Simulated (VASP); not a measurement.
Write the native input for VASP 6.6.1 that does the following.

| Quantity | Value |
| --- | --- |
| Task | single point |
| Functional | PBE |
| Potentials or basis | VASP PAW PBE potentials, release 64 (Cu) |
| Cutoff | 520 eV |
| k mesh | 2 × 2 × 2 |
| Occupations | gaussian, width 0.1 eV |
| Spin | no spin polarisation |
| Dipole correction | no |
| Further INCAR settings | ALGO = Normal; EDIFF = 1e-06; NBANDS = 48 |

The structure of Cu lies in POSCAR:

```
Cu
1.0
    0.0000000000      3.6150000000      3.6150000000
    3.6150000000      0.0000000000      3.6150000000
    3.6150000000      3.6150000000      0.0000000000
Cu
7
Direct
   -0.0353586445      0.0353611342      0.3442695712
    0.0364901798      0.5738650069     -0.0529457815
   -0.0012210235      0.4831289073      0.4994677732
    0.5167856155      0.0013089903     -0.0186915629
    0.4263757953     -0.0366275242      0.5572076072
    0.5476279391      0.4522821577      0.0181585062
    0.5093001383      0.4906813278      0.4858672199
```

One way to write it, as run:

INCAR

```
SYSTEM = Cu
  PREC = Accurate
  ENCUT = 520
  EDIFF = 1E-6
  ISMEAR = 0
  SIGMA = 0.1
  LREAL = .FALSE.
  LASPH = .TRUE.
  NELM = 120
  ALGO = Normal
  ISIF = 2
  LWAVE = .FALSE.
  LCHARG = .FALSE.
  GGA = PE
  NBANDS = 48
  GGA_COMPAT = .FALSE.
```

KPOINTS

```
Automatic mesh
0
G
  2 2 2
  0 0 0
```

Potentials or basis: VASP PAW PBE potentials, release 64 (Cu).

The run is started by

```sh
$ cat potpaw_PBE.64/Cu/POTCAR > POTCAR
$ mpirun -np 1 vasp_std > vasp.out
```

Results of the run:

The pressure is -2.9 GPa and the largest force is 0.287 eV/Å. The band gap on the k mesh is zero (an odd number of electrons rules out a gap without spin polarisation).

Caveat: the k points lie up to 0.75 Å⁻¹ apart, too coarse for converged energies and pressures of a metal.

Wall time 39 s on 1 thread of Intel Xeon 8481C, on a shared host, peak memory 0.23 GiB.
